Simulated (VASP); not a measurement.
# HfN in VASP: further runs

HfN is run at these levels: PBE; tasks: single point, relaxation of the atoms.

Everything below comes from runs of VASP 6.6.1. Logs are shortened: lines on timing, memory, paths and dates and some standing lists are left out, and cuts for length are marked.

### Step 1. The cell of the first run

The cell holds a slab with vacuum, 6 atoms: a = 3.216 Å, b = 3.216 Å, c = 20.548 Å, α = 90.00°, β = 90.00°, γ = 90.00°.

### Step 2. Single point, PBE

Input file INCAR:

```
SYSTEM = HfN
PREC     = Accurate       ! precision mode
ENCUT    = 520            ! plane-wave cutoff, eV
EDIFF    = 1E-6           ! SCF threshold, eV
ISMEAR   = -1             ! smearing method
SIGMA    = 0.08           ! smearing width, eV
LREAL    = .False.        ! projectors in reciprocal space
LASPH    = .True.         ! aspherical terms in the spheres
NELM     = 60             ! most SCF steps
ALGO     = Normal         ! electronic algorithm
ISIF     = 2              ! what is computed and relaxed
LWAVE    = .False.        ! write WAVECAR
LCHARG   = .False.        ! write CHGCAR
GGA      = PE             ! functional
NBANDS   = 32             ! bands
```

Input file KPOINTS:

```
regular mesh
0
Gamma
  11 11 1
  0 0 0
```

Input file POSCAR:

```
HfN
1.0
    3.2159806212      0.0000000000      0.0000000000
    0.0000000000      3.2159806212      0.0000000000
    0.0000000000      0.0000000000     20.5481000000
Hf N
3 3
Direct
    0.2500000000      0.2500000000      0.3957565822
    0.7500000000      0.7500000000      0.5000000646
    0.2500000000      0.2500000000      0.6042432905
    0.7500000000      0.7500000000      0.3848573857
    0.2500000000      0.2500000000      0.4999999610
    0.7500000000      0.7500000000      0.6151427160
```

Potentials or basis: VASP PAW PBE potentials, release 64 (Hf_pv, N).

Command:

```console
$ cat potpaw_PBE.64/Hf_pv/POTCAR potpaw_PBE.64/N/POTCAR > POTCAR
$ mpirun -np 1 vasp_std > vasp.out
```

OUTCAR:

```text
SYSTEM = HfN
   PREC = Accurate
   ENCUT = 520
   EDIFF = 1E-6
   ISMEAR = -1
   LREAL = .False.
   LASPH = .True.
   NELM = 60
   ISIF = 2
   GGA = PE

 ion  position               nearest neighbor table
   1  0.250  0.250  0.396-   5 2.14   4 2.29   4 2.29   4 2.29   4 2.29   2 3.12   2 3.12   2 3.12
                             2 3.12
   2  0.750  0.750  0.500-   5 2.27   5 2.27   5 2.27   5 2.27   6 2.37   4 2.37   3 3.12   3 3.12
                             3 3.12   3 3.12   1 3.12   1 3.12   1 3.12   1 3.12
   3  0.250  0.250  0.604-   5 2.14   6 2.29   6 2.29   6 2.29   6 2.29   2 3.12   2 3.12   2 3.12
                             2 3.12
   4  0.750  0.750  0.385-   1 2.29   1 2.29   1 2.29   1 2.29   2 2.37
   5  0.250  0.250  0.500-   3 2.14   1 2.14   2 2.27   2 2.27   2 2.27   2 2.27
   6  0.750  0.750  0.615-   3 2.29   3 2.29   3 2.29   3 2.29   2 2.37

  LATTYP: Found a simple tetragonal cell.
 ALAT       =     3.2159806212
 C/A-ratio  =     6.3893730779

  Lattice vectors:

 A1 = (   3.2159806212,   0.0000000000,   0.0000000000)
 A2 = (   0.0000000000,   3.2159806212,   0.0000000000)
 A3 = (   0.0000000000,   0.0000000000,  20.5481000000)

Analysis of symmetry for initial positions (statically):
=====================================================================
 Subroutine PRICEL returns:
 Original cell was already a primitive cell.

 Routine SETGRP: Setting up the symmetry group for a
 simple tetragonal supercell.

 Subroutine GETGRP returns: Found 16 space group operations
 (whereof  4 operations were pure point group operations)
 out of a pool of 16 trial point group operations.

The static configuration has the point symmetry C_2v.
 The point group associated with its full space group is D_4h.

Analysis of symmetry for dynamics (positions and initial velocities):
=====================================================================
 Subroutine PRICEL returns:
 Original cell was already a primitive cell.

 Routine SETGRP: Setting up the symmetry group for a
 simple tetragonal supercell.

 Subroutine GETGRP returns: Found 16 space group operations
 (whereof  4 operations were pure point group operations)
 out of a pool of 16 trial point group operations.

The dynamic configuration has the point symmetry C_2v.
 The point group associated with its full space group is D_4h.

 Subroutine INISYM returns: Found 16 space group operations
 (whereof  4 operations are pure point group operations),
 and found     1 'primitive' translations

----------------------------------------------------------------------------------------

                                     Primitive cell

  volume of cell :     212.5194

  direct lattice vectors                    reciprocal lattice vectors
     3.215980621  0.000000000  0.000000000     0.310947147  0.000000000  0.000000000
     0.000000000  3.215980621  0.000000000     0.000000000  0.310947147  0.000000000
     0.000000000  0.000000000 20.548100000     0.000000000  0.000000000  0.048666300

  length of vectors
     3.215980621  3.215980621 20.548100000     0.310947147  0.310947147  0.048666300

  position of ions in fractional coordinates (direct lattice)
     0.250000000  0.250000000  0.395756582
     0.750000000  0.750000000  0.500000065
     0.250000000  0.250000000  0.604243291
     0.750000000  0.750000000  0.384857386
     0.250000000  0.250000000  0.499999961
     0.750000000  0.750000000  0.615142716

  ion indices of the primitive-cell ions
   primitive index   ion index
                 1           1
                 2           2
                 3           3
                 4           4
                 5           5
                 6           6

----------------------------------------------------------------------------------------

 KPOINTS: regular mesh

Automatic generation of k-mesh.
 Grid dimensions read from file:
 generate k-points for:   11   11    1

 Generating k-lattice:

  Cartesian coordinates                     Fractional coordinates (reciprocal lattice)
     0.028267922  0.000000000  0.000000000     0.090909091  0.000000000  0.000000000
     0.000000000  0.028267922  0.000000000     0.000000000  0.090909091  0.000000000
     0.000000000  0.000000000  0.048666300     0.000000000  0.000000000  1.000000000

  Length of vectors
     0.028267922  0.028267922  0.048666300

  Shift w.r.t. Gamma in fractional coordinates (k-lattice)
     0.000000000  0.000000000  0.000000000

 Subroutine IBZKPT returns following result:
 ===========================================

 Found     21 irreducible k-points:

 Following reciprocal coordinates:
            Coordinates               Weight
  0.000000  0.000000  0.000000      1.000000
  0.090909  0.000000  0.000000      4.000000
  0.181818  0.000000  0.000000      4.000000
  0.272727  0.000000  0.000000      4.000000
  0.363636  0.000000  0.000000      4.000000
  0.454545  0.000000  0.000000      4.000000
[... 13 lines left out ...]
  0.454545  0.363636  0.000000      8.000000
  0.454545  0.454545  0.000000      4.000000
   k-points           NKPTS =     21   k-points in BZ     NKDIM =     21   number of bands    NBANDS=     32
   number of dos      NEDOS =    301   number of ions     NIONS =      6
   total plane-waves  NPLWV =  92160
   dimension x,y,z NGX =    24 NGY =   24 NGZ =  160
   dimension x,y,z NGXF=    48 NGYF=   48 NGZF=  320
   ions per type =               3   3
   NGX,Y,Z   is equivalent  to a cutoff of  12.41, 12.41, 12.94 a.u.
   NGXF,Y,Z  is equivalent  to a cutoff of  24.81, 24.81, 25.89 a.u.
 SYSTEM =  HfN
   PREC   = accura    normal or accurate (medium, high low for compatibility)
   ISTART =      0    job   : 0-new  1-cont  2-samecut
   ICHARG =      2    charge: 1-file 2-atom 10-const
   ISPIN  =      1    spin polarized calculation?
   LNONCOLLINEAR =      F non collinear calculations
   LSORBIT =      F    spin-orbit coupling
   LASPH  =      T    aspherical Exc in radial PAW
   ENCUT  =  520.0 eV  38.22 Ry    6.18 a.u.   5.98  5.98 38.21*2*pi/ulx,y,z
   NELM   =     60;   NELMIN=  2; NELMDL= -5     # of ELM steps
   EDIFF  = 0.1E-05   stopping-criterion for ELM
   LREAL  =      F    real-space projection
   EDIFFG = 0.1E-04   stopping-criterion for IOM
   NSW    =      0    number of steps for IOM
   IBRION =     -1    ionic relax: 0-MD 1-quasi-New 2-CG
   NFREE  =      0    steps in history (QN), initial steepest desc. (CG)
   ISIF   =      2    stress and relaxation
   ISYM   =      2    0-nonsym 1-usesym 2-fastsym
   POTIM  = 0.5000    time-step for ionic-motion
   TEBEG  =    0.0;   TEEND  =   0.0 temperature during run
   PSTRESS=    0.0 pullay stress
   NELECT =      45.0000    total number of electrons
   NUPDOWN=      -1.0000    fix difference up-down
   EMIN   =  10.00;   EMAX   =-10.00  energy-range for DOS
   EFERMI =   0.00;   METHOD = LEGACY
   ISMEAR =    -1;   SIGMA  =   0.08  broadening in eV -4-tet -1-fermi 0-gaus
   EFERMI_NEDOS =   21; number of points for ismear=-14 and -15
   IALGO  =     38    algorithm
   IMIX   =      4    mixing-type and parameters
     AMIX     =   0.40;   BMIX     =  1.00
     AMIX_MAG =   1.60;   BMIX_MAG =  1.00
  volume/ion in A,a.u.               =      35.42       239.03
  Fermi-wavevector in a.u.,A,eV,Ry     =   0.975767  1.843932 12.954398  0.952121
  Thomas-Fermi vector in A             =   2.106333
   LORBIT       =      0    0 simple, 1 ext, 2 COOP (PROOUT), +10 PAW based schemes
   GGA     = PE    functional components
   LHFCALC =     F    Hartree Fock is set to
   AEXX    =    0.0000 exact exchange contribution
   IVDW    =     0    specifies the selected vdW correction
   LEPSILON=     F    determine dielectric tensor
   LRPA    =     F    only Hartree local field effects (RPA)
 non-spin polarized calculation
  energy-cutoff  :      520.00
  volume of cell :      212.52
 maximum number of plane-waves:      5775
 NGX is ok and might be reduce to    24
   NGX = 11   NGY = 11   NGZ = 77

 number of electron      44.9999998 magnetization

 Free energy of the ion-electron system (eV)
  ---------------------------------------------------
  ext. energy  EPLUGINS =         0.00000000
  ---------------------------------------------------
  free energy    TOTEN  =       -63.37924549 eV

  energy without entropy =      -63.33228967  energy(sigma->0) =      -63.35576758

 E-fermi :   1.1501     XC(G=0):  -5.1230

 val. band max:        1.1017719581   @ k =   0.3636   0.2727   0.0000
 cond. band min:       1.2229067664   @ k =   0.0909   0.0000   0.0000
 fundamental gap:      0.1211348083
 Fermi energy:         1.1501181693

 k-point     1 :       0.0000    0.0000    0.0000
  band No.  band energies     occupation
      1     -30.9081      2.00000
      2     -30.8231      2.00000
      3     -30.3614      2.00000
      4     -30.3614      2.00000
      5     -30.2911      2.00000
      6     -30.2911      2.00000
[... 24 lines left out ...]
     31       3.2518      0.00000
     32       4.2292      0.00000

 k-point     2 :       0.0909    0.0000    0.0000
  band No.  band energies     occupation
      1     -30.8984      2.00000
      2     -30.8354      2.00000
      3     -30.3903      2.00000
      4     -30.3525      2.00000
      5     -30.3523      2.00000
      6     -30.2866      2.00000
[... 24 lines left out ...]
     31       3.5424      0.00000
     32       4.2443      0.00000

 k-point     3 :       0.1818    0.0000    0.0000
  band No.  band energies     occupation
      1     -30.8736      2.00000
      2     -30.8724      2.00000
      3     -30.4859      2.00000
      4     -30.4677      2.00000
      5     -30.3279      2.00000
      6     -30.2745      2.00000
[... 24 lines left out ...]
     31       3.9828      0.00000
     32       4.5810      0.00000

 k-point     4 :       0.2727    0.0000    0.0000
  band No.  band energies     occupation
      1     -30.9351      2.00000
      2     -30.8405      2.00000
      3     -30.6318      2.00000
      4     -30.5730      2.00000
      5     -30.2940      2.00000
      6     -30.2586      2.00000
[... 24 lines left out ...]
     31       4.3136      0.00000
     32       4.7320      0.00000

 k-point     5 :       0.3636    0.0000    0.0000
  band No.  band energies     occupation
      1     -31.0009      2.00000
      2     -30.8326      2.00000
      3     -30.7309      2.00000
      4     -30.6766      2.00000
      5     -30.2667      2.00000
      6     -30.2603      2.00000
[... 479 lines left out ...]
     31       5.6809      0.00000
     32       5.6959      0.00000

 k-point    19 :       0.3636    0.3636    0.0000
  band No.  band energies     occupation
      1     -30.8606      2.00000
      2     -30.7237      2.00000
      3     -30.7153      2.00000
      4     -30.6502      2.00000
      5     -30.6438      2.00000
      6     -30.5852      2.00000
[... 24 lines left out ...]
     31       5.5309      0.00000
     32       5.7103      0.00000

 k-point    20 :       0.4545    0.3636    0.0000
  band No.  band energies     occupation
      1     -30.8484      2.00000
      2     -30.7588      2.00000
      3     -30.7111      2.00000
      4     -30.6847      2.00000
      5     -30.6614      2.00000
      6     -30.5802      2.00000
[... 24 lines left out ...]
     31       5.9037      0.00000
     32       6.1520      0.00000

 k-point    21 :       0.4545    0.4545    0.0000
  band No.  band energies     occupation
      1     -30.8044      2.00000
      2     -30.7793      2.00000
      3     -30.7206      2.00000
      4     -30.7037      2.00000
      5     -30.6476      2.00000
      6     -30.6382      2.00000
[... 24 lines left out ...]
     31       6.2389      0.00000
     32       6.3717      0.00000

------------------------ aborting loop because EDIFF is reached ----------------------------------------

  FORCE on cell =-STRESS in cart. coord.  units (eV):
  Direction    XX          YY          ZZ          XY          YZ          ZX
  --------------------------------------------------------------------------------------
  -------------------------------------------------------------------------------------
  Total       -6.2513954     -6.2513954     -0.7032852      0.0000000      0.0000000      0.0000000
  in kB      -47.1290876    -47.1290876     -5.3020465      0.0000000      0.0000000      0.0000000
  external PRESSURE =     -33.1867405 kB  Pullay stress =       0.0000000 kB

 VOLUME and BASIS-vectors are now :
 -----------------------------------------------------------------------------
  energy-cutoff  :      520.00
  volume of cell :      212.52
      direct lattice vectors                 reciprocal lattice vectors
     3.215980621  0.000000000  0.000000000     0.310947147  0.000000000  0.000000000
     0.000000000  3.215980621  0.000000000     0.000000000  0.310947147  0.000000000
     0.000000000  0.000000000 20.548100000     0.000000000  0.000000000  0.048666300

 POSITION                                       TOTAL-FORCE (eV/Angst)
 -----------------------------------------------------------------------------------
      0.80400      0.80400      8.13205         0.000000     -0.000000      0.084536
      2.41199      2.41199     10.27405         0.000000      0.000000      0.000000
      0.80400      0.80400     12.41605         0.000000      0.000000     -0.084536
      2.41199      2.41199      7.90809         0.000000      0.000000      0.062133
      0.80400      0.80400     10.27405        -0.000000     -0.000000      0.000000
      2.41199      2.41199     12.64001        -0.000000     -0.000000     -0.062133
 -----------------------------------------------------------------------------------
    total drift:                                0.000000     -0.000000     -0.000419

  FREE ENERGIE OF THE ION-ELECTRON SYSTEM (eV)
  ---------------------------------------------------
  free  energy   TOTEN  =       -63.3792454892 eV

  energy  without entropy=      -63.3322896725  energy(sigma->0) =      -63.35576758
```

It took 2.5 min on 1 thread of Intel Xeon 6975P-C (Granite Rapids), shared host; peak memory 0.34 GiB.

What came out:

```
Free energy            : -63.3792 eV
Largest force          : 0.085 eV/Å
Band gap on the k mesh : zero (an odd number of electrons rules out a gap without spin polarisation)
```

Forces on the atoms (eV/Å):
```
Hf   0.000  0.000  0.085
Hf   0.000  0.000  0.000
Hf   0.000  0.000 -0.085
N    0.000  0.000  0.062
N    0.000  0.000  0.000
N    0.000  0.000 -0.062
```

Levels at points of the mesh, in eV from the Fermi level:
```csv
k point,band 20,band 21,band 22,band 23,band 24,band 25,band 26,band 27
"(0.00, 0.00, 0.00)",-2.79,-2.60,-2.60,-2.03,-0.55,-0.05,0.26,0.26
```

Caveat: spin-orbit coupling is left out, which moves the levels of the heavy elements.

### Step 3. Relaxation of the atoms, PBE

Input file INCAR:

```
SYSTEM = HfN
ALGO = Normal
DIPOL = 0.5 0.5 0.500
EDIFF = 1E-7
EDIFFG = -0.01
ENCUT = 520
GGA = PE
IBRION = 2
IDIPOL = 3
ISIF = 2
ISMEAR = -1
LASPH = .True.
LCHARG = .False.
LDIPOL = .True.
LREAL = .False.
LWAVE = .False.
NELM = 60
NSW = 60
PREC = Accurate
SIGMA = 0.08
```

Input file KPOINTS:

```
k-points
0
Gamma
  11 11 1
  0 0 0
```

Input file POSCAR:

```
HfN
1.0
    3.2159806212      0.0000000000      0.0000000000
    0.0000000000      3.2159806212      0.0000000000
    0.0000000000      0.0000000000     20.5481000000
Hf N
3 3
Direct
    0.2500000000      0.2500000000      0.3893308040
    0.7500000000      0.7500000000      0.5000000000
    0.2500000000      0.2500000000      0.6106691960
    0.7500000000      0.7500000000      0.3893308040
    0.2500000000      0.2500000000      0.5000000000
    0.7500000000      0.7500000000      0.6106691960
```

Potentials or basis: VASP PAW PBE potentials, release 64 (Hf_pv, N).

Command:

```console
$ cat potpaw_PBE.64/Hf_pv/POTCAR potpaw_PBE.64/N/POTCAR > POTCAR
$ mpirun -np 1 vasp_std > vasp.out
```

Wall time 24 min (1 thread of Oxide Virtual Turin-like, shared host); peak memory 0.32 GiB.

The run converged. Its results:

| Quantity | Value |
| --- | --- |
| Free energy | -63.3806 eV |
| Energy gained by relaxing | 49.9 meV/atom |
| Ionic steps | 7 |
| Largest force after relaxing | 0.009 eV/Å |
| Band gap on the k mesh | zero (an odd number of electrons rules out a gap without spin polarisation) |

Forces in eV/Å, atoms in the order of the input:
```
Hf   0.000  0.000 -0.004
Hf   0.000  0.000  0.000
Hf   0.000  0.000  0.004
N    0.000  0.000 -0.009
N    0.000  0.000  0.000
N    0.000  0.000  0.009
```

Step by step:
| step | energy change (eV) | largest force (eV/Å) | pressure (GPa) |
| --- | --- | --- | --- |
| 1 | 0.0000 | 1.4372 | -4.41 |
| 2 | -0.2115 | 0.8878 | -3.82 |
| 3 | -0.2978 | 0.1735 | -2.91 |
| 4 | -0.2993 | 0.0454 | -3.07 |
| 5 | -0.2996 | 0.0194 | -3.03 |
| 6 | -0.2994 | 0.0561 | -2.99 |
| 7 | -0.2996 | 0.0093 | -3.05 |

Final structure:
```
Hf N
1.0
     3.21598    0.00000    0.00000
     0.00000    3.21598    0.00000
     0.00000    0.00000   20.54810
Hf N
3 3
Direct
  0.25000 0.25000 0.39616
  0.75000 0.75000 0.50000
  0.25000 0.25000 0.60384
  0.75000 0.75000 0.38546
  0.25000 0.25000 0.50000
  0.75000 0.75000 0.61454
```

Levels at points of the mesh, in eV from the Fermi level:
| k point | band 21 | band 22 | band 23 | band 24 | band 25 | band 26 |
| --- | --- | --- | --- | --- | --- | --- |
| (0.00, 0.00, 0.00) | -2.60 | -2.60 | -2.04 | -0.53 | -0.04 | 0.25 |

Caveat: spin-orbit coupling is left out, which moves the levels of the heavy elements.
